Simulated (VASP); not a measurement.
Cs, 2 atoms in the cell. Symmetry: P6_3/mmc, No. 194, hexagonal system. The conventional cell has a = 5.566 Å, b = 5.566 Å, c = 9.258 Å, α = 90.00°, β = 90.00°, γ = 120.00°. This isn't the form of Cs at room conditions, which is bcc.

- Program: VASP 6.6.1
- Task: single point
- Functional: LDA
- Potentials or basis: VASP PAW LDA potentials, release 64 (Cs_sv)
- Cutoff: 500 eV
- k mesh: 5 × 5 × 3
- Occupations: fermi-dirac, width 0.05 eV
- Spin: no spin polarisation
- Dipole correction: no
- Further INCAR settings: ALGO = Normal; EDIFF = 1e-06; NBANDS = 16

Potentials or basis: VASP PAW LDA potentials, release 64 (Cs_sv).

Command:

```bash
$ cat potpaw_LDA.64/Cs_sv/POTCAR > POTCAR
$ mpirun -np 1 vasp_std > vasp.out
```

Hardware: 1 thread of Intel Xeon 8481C (shared host).

Estimate the wall time of this run.

Wall time 34 s on 1 thread of Intel Xeon 8481C, with other jobs on the host, peak memory 0.26 GiB. Counts: scf iterations 11, k points 10.
